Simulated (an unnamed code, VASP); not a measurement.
One calculation of SnTe2, two programs

```
CELL_PARAMETERS angstrom
6.95857 0.00000 0.00000
0.00000 6.95857 0.00000
0.00000 0.00000 4.41791
ATOMIC_POSITIONS crystal
Sn 0.00000 0.00000 0.00000
Sn 0.50000 0.50000 0.50000
Te 0.30235 0.30235 0.00000
Te 0.19765 0.80235 0.50000
Te 0.80235 0.19765 0.50000
Te 0.69765 0.69765 0.00000
```

Alike in both runs: task single point; functional LDA; k mesh 4 × 4 × 6; occupations fermi-dirac, width 0.02 eV; no spin polarisation.

```csv
,VASP,unnamed code
version,VASP 6.6.1,unnamed code
potentials or method,"VASP PAW LDA potentials, release 64 (Sn_d, Te)","plane waves, PAW"
plane-wave cutoff (eV),520,420
valence electrons in the cell,52,92
```

The unnamed code gave:

- pressure (GPa): -2.1
- traceless stress, the component that is largest in VASP (GPa): 0.05
- rms of the force components (eV/Å): 0.027

**Question.** Estimate VASP's values.

**Answer.** Pressure (GPa): -2.0; traceless stress, the component that is largest in VASP (GPa): 0.07; rms of the force components (eV/Å): 0.029.

LDA's correlation is that of Perdew and Zunger in VASP and of Perdew and Wang (1992) in the unnamed code. Atom by atom the forces differ by 0.002 eV/Å (rms over components). VASP's potentials hold 52 valence electrons a cell and the unnamed code's 92, so a difference there can come from the potentials and not from the codes.

Neither program's run includes spin-orbit coupling.

Run times:

- unnamed code: 8.5 s of wall time on 2 threads of an AMD EPYC 7R13 (Zen 3), started by `dft run input.yaml --threads 2 --pin off --max-ram 29491MiB --backend cpu --events-out ev --progress --plain --runs-dir out`.

Each time is that of a single run on a host shared with other jobs, which can slow it. A time includes anything else that the run computed. The unnamed code was a development build.
